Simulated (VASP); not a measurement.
## AlN: single point with PBE+D3(BJ)

AlN, a slab with vacuum:

```
Al N
1.0
     3.12108    0.00000    0.00000
    -1.56054    2.70294    0.00000
     0.00000    0.00000   17.50000
Al N
2 2
Cartesian
  0.0000 1.8020 4.5000
  2.0807 0.6007 8.0000
  1.5605 0.9010 4.5000
  0.5202 1.5016 8.0000
```

This cell differs from its parent crystal: layers slid over each other.

- Program: VASP 6.6.1
- Task: single point
- Functional: PBE
- Dispersion: D3(BJ)
- Potentials or basis: VASP PAW PBE potentials, release 64 (Al, N)
- Cutoff: 520 eV
- k mesh: 9 × 9 × 1
- Occupations: gaussian, width 0.05 eV
- Spin: no spin polarisation

```json
{
 "Largest force": "0.248 eV/Å",
 "Band gap on the k mesh": "2.52 eV (least direct gap 3.31 eV)",
 "Dispersion energy per atom": "-0.135 eV"
}
```

Forces in eV/Å, atoms in the order of the input:
```
Al   0.029 -0.017  0.246
Al  -0.029  0.017 -0.246
N    0.094 -0.055 -0.047
N   -0.094  0.055  0.047
```

Levels at points of the mesh, in eV from the valence-band top:
```csv
k point,band 5,band 6,band 7,band 8,band 9,band 10,band 11,band 12
"(0.00, 0.00, 0.00)",-0.81,-0.80,-0.80,-0.78,2.52,3.94,5.00,5.93
```

Run time: 96 s on 1 thread of Intel Xeon 8481C, on a shared host, peak memory 0.29 GiB.

Caveat: the cell differs from its parent crystal (layers slid over each other).
